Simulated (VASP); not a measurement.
Here is a VASP 6.6.1 calculation.

INCAR

```
PREC = Accurate
ENCUT = 400
EDIFF = 1E-6
ISMEAR = 0
SIGMA = 0.04
LREAL = False
LASPH = True
NELM = 120
ALGO = Normal
ISIF = 2
LWAVE = False
LCHARG = False
LDIPOL = True
IDIPOL = 3
DIPOL = 0.5 0.5 0.622
GGA = PS
IVDW = 12
NBANDS = 20
GGA_COMPAT = False
NELMDL = -8
```

Contents of KPOINTS:

```
regular mesh
0
Gamma
  12 12 1
```

The input POSCAR:

```
WSeS
1.0
    3.2277828047      0.0000000000      0.0000000000
   -1.6138914023      2.7953419068      0.0000000000
    0.0000000000      0.0000000000     24.5200000000
Se W S
1 1 1
Direct
    0.3333333333      0.6666666667      0.5549520686
    0.6666666667      0.3333333333      0.6240871204
    0.3333333333      0.6666666667      0.6860274237
```

Potentials or basis: VASP PAW PBE potentials, release 64 (Se, W_sv, S).

The run is started by

```console
$ cat potpaw_PBE.64/Se/POTCAR potpaw_PBE.64/W_sv/POTCAR potpaw_PBE.64/S/POTCAR > POTCAR
$ mpirun -np 1 vasp_std > vasp.out
```

Q: Predict the band gap on the k mesh.

A: 1.73 eV.

Q: Estimate the dispersion energy per atom.

A: -0.265 eV.

Q: Estimate the largest force.

A: 0.099 eV/Å.

Forces on the atoms (eV/Å):
```
Se   0.000  0.000 -0.070
W    0.000  0.000 -0.029
S    0.000  0.000  0.099
```

Caveat: the PAW data sets were made with another functional, which shifts forces and pressure a little; spin-orbit coupling is left out, which moves the levels of the heavy elements.

The PBEsol+D3(BJ) single point behind this (3 atoms in its input) took 76 s of wall time on one MPI rank of Intel Xeon 8481C. The host was shared with other jobs, which can slow a run.
